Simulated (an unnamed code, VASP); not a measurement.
# One calculation of MgO, two programs

Contents of POSCAR:

```
MgO
1.0
    0.0000000000      2.1074818670      2.1074818670
    2.1074818670      0.0000000000      2.1074818670
    2.1074818670      2.1074818670      0.0000000000
Mg O
1 1
Direct
    1.0000000000      0.0000000000      0.0000000000
    0.5000000000      0.5000000000      0.5000000000
```

The input INCAR.step1:

```
SYSTEM = MgO
  PREC = Accurate
  ENCUT = 520
  ISMEAR = 0
  SIGMA = 0.02
  LREAL = .False.
  LASPH = .True.
  NELM = 100
  NBANDS = 11
  GGA = PE
  ALGO = Normal
  EDIFF = 1E-4
  LWAVE = .True.
  LCHARG = .False.
```

Contents of INCAR.step2:

```
SYSTEM = MgO
  PREC = Accurate
  ENCUT = 520
  EDIFF = 1E-7
  ISMEAR = 0
  SIGMA = 0.02
  LREAL = .False.
  LASPH = .True.
  NELM = 100
  ALGO = Normal
  ISIF = 2
  LWAVE = .False.
  LCHARG = .True.
  METAGGA = R2SCAN
  LMIXTAU = .True.
  LELF = .True.
  LVHAR = .True.
  NBANDS = 11
  ISTART = 1
```

Contents of KPOINTS:

```
Automatic mesh
0
Gamma
  10 10 10
  0 0 0
```

Input for the unnamed code:

```yaml
crystal:
  lattice:
    - [0.0, 2.107481867, 2.107481867]
    - [2.107481867, 0.0, 2.107481867]
    - [2.107481867, 2.107481867, 0.0]
  atoms:
    - { symbol: Mg, position: [1.0, 0.0, 0.0] }
    - { symbol: O, position: [0.5, 0.5, 0.5] }
basis:
  ecutwfc: 500
kpoints:
  mp_grid: { grid: [10, 10, 10] }
scf:
  occupations: { method: gaussian, width: 0.02 }
  n_extra_bands: 4
hamiltonian:
  xc: r2scan
  pseudopotentials: { kind: paw, paw: { folder: soft_1 } }
output:
  eigenvalues: true
  forces: true
  stress: true
```

Alike in both runs: task single point; functional r2SCAN; k mesh 10 × 10 × 10; occupations gaussian, width 0.02 eV; no spin polarisation.

|  | VASP | unnamed code |
| --- | --- | --- |
| version | VASP 6.6.1 | unnamed code |
| potentials or method | VASP PAW PBE potentials, release 64 (Mg, O) | plane-wave PAW, scalar-relativistic |
| plane-wave cutoff (eV) | 520 | 500 |
| valence electrons in the cell | 8 | 16 |

```csv
,VASP,unnamed code,unnamed code less VASP
gap on the k mesh at the Fermi level (eV),5.58,5.62,+0.040
pressure (GPa),-2.4,-0.9,+1.52
```

VASP's potentials were made for PBE, not for r2SCAN. VASP's potentials hold 8 valence electrons a cell and the unnamed code's 16, so a difference there can come from the potentials and not from the codes.

Cost of the runs:

- unnamed code: 0.58 s of wall time on 8 threads of an Arm Neoverse V1, started by `dft run input.yaml --threads 8 --pin off --max-ram 18432MiB --backend cpu --events-out ev --progress --plain --runs-dir out`.

Each run was timed once on a shared host, so it is rough. A time includes anything else that the run computed. The unnamed code was a development build. These times show the scale of the cost.
